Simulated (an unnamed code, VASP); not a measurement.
# CaSe2 in VASP and in the unnamed code

```
CELL_PARAMETERS angstrom
3.46646 0.00000 0.00000
-1.73323 3.00204 0.00000
0.00000 0.00000 13.68838
ATOMIC_POSITIONS crystal
Ca 0.33333 0.66667 0.25000
Ca 0.66666 0.33333 0.75000
Se 0.33333 0.66667 0.62110
Se 0.66666 0.33333 0.12110
Se 0.33333 0.66667 0.87890
Se 0.66667 0.33334 0.37890
```

Alike in both runs: task single point; functional r2SCAN; k mesh 6 × 6 × 2; occupations fermi-dirac, width 0.0248 eV; no spin polarisation.

|  | VASP | unnamed code |
| --- | --- | --- |
| version | VASP 6.6.1 | unnamed code |
| potentials or method | VASP PAW PBE potentials, release 64 (Ca_sv, Se) | PAW plane waves |
| plane-wave cutoff (eV) | 520 | 500 |
| valence electrons in the cell | 44 | 84 |

|  | VASP | unnamed code | unnamed code less VASP |
| --- | --- | --- | --- |
| gap on the k mesh at the Fermi level (eV) | none | none | - |
| pressure (GPa) | 14.9 | 14.5 | -0.39 |
| traceless stress, the component that is largest in VASP (GPa) | 5.51 | 5.47 | -0.047 |
| rms of the force components (eV/Å) | 1.215 | 1.188 | -0.0265 |

VASP's potentials were made for PBE, not for r2SCAN. Atom by atom the forces differ by 0.027 eV/Å (rms over components). A gap of «none» marks a metal or a gap that the smearing closes. With one functional, cell and mesh, what is left measures potentials, basis and numerics. VASP's potentials hold 44 valence electrons a cell and the unnamed code's 84, so a difference there can come from the potentials and not from the codes. The unnamed code's warnings: structure snapped to symmetry.

Time and hardware:

- unnamed code: 16 s of wall time on 1 thread of an Intel Xeon Platinum 8375C (Ice Lake), started by `dft run input.yaml --threads 1 --pin off --max-ram 2560MiB --backend cpu --events-out ev --progress --plain --runs-dir out`.

Each run was timed once on a shared host, so it is rough. A time includes anything else that the run computed. The unnamed code was a development build.
